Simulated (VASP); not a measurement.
Set up this calculation in VASP 6.6.1, as the native input.

| Item | Value |
| --- | --- |
| Task | single point |
| Functional | PBE |
| Potentials or basis | VASP PAW PBE potentials, release 64 (La, Pd) |
| Cutoff | 520 eV |
| k mesh | 8 × 8 × 8 |
| Occupations | fermi-dirac, width 0.05 eV |
| Spin | no spin polarisation |
| Dipole correction | no |
| Further INCAR settings | ALGO = Normal; EDIFF = 1e-06; NBANDS = 22 |

The structure of LaPd2 lies in POSCAR:

```
LaPd2
1.0
   -1.9637965200      1.9637965200      4.4717310000
    1.9637965200     -1.9637965200      4.4717310000
    1.9637965200      1.9637965200     -4.4717310000
La Pd
1 2
Direct
    0.0000000000      0.0000000000      0.0000000000
    0.2500000000      0.7500000000      0.5000000000
    0.7500000000      0.2500000000      0.5000000000
```

The input as run:

INCAR

```
SYSTEM = LaPd2
PREC     = Accurate       ! precision mode
ENCUT    = 520            ! plane-wave cutoff, eV
EDIFF    = 1E-6           ! SCF threshold, eV
ISMEAR   = -1             ! smearing method
SIGMA    = 0.05           ! smearing width, eV
LREAL    = .False.        ! projectors in reciprocal space
LASPH    = .True.         ! aspherical terms in the spheres
NELM     = 100            ! most SCF steps
ALGO     = Normal         ! electronic algorithm
ISIF     = 2              ! what is computed and relaxed
LWAVE    = .False.        ! write WAVECAR
LCHARG   = .False.        ! write CHGCAR
GGA      = PE             ! functional
NBANDS   = 22             ! bands
```

KPOINTS

```
Automatic mesh
0
Gamma
  8 8 8
  0 0 0
```

Potentials or basis: VASP PAW PBE potentials, release 64 (La, Pd).

Run with:

```bash
$ cat potpaw_PBE.64/La/POTCAR potpaw_PBE.64/Pd/POTCAR > POTCAR
$ mpirun -np 1 vasp_std > vasp.out
```

Results of the run:

* Pressure: 2.7 GPa
* Band gap on the k mesh: zero (an odd number of electrons rules out a gap without spin polarisation)

Caveat: spin-orbit coupling is left out, which moves the levels of the heavy elements.

Run time: 2.9 min on 1 thread of Intel(R) Xeon(R) Platinum 8488C (Sapphire Rapids), with other jobs on the host, peak memory 0.31 GiB.
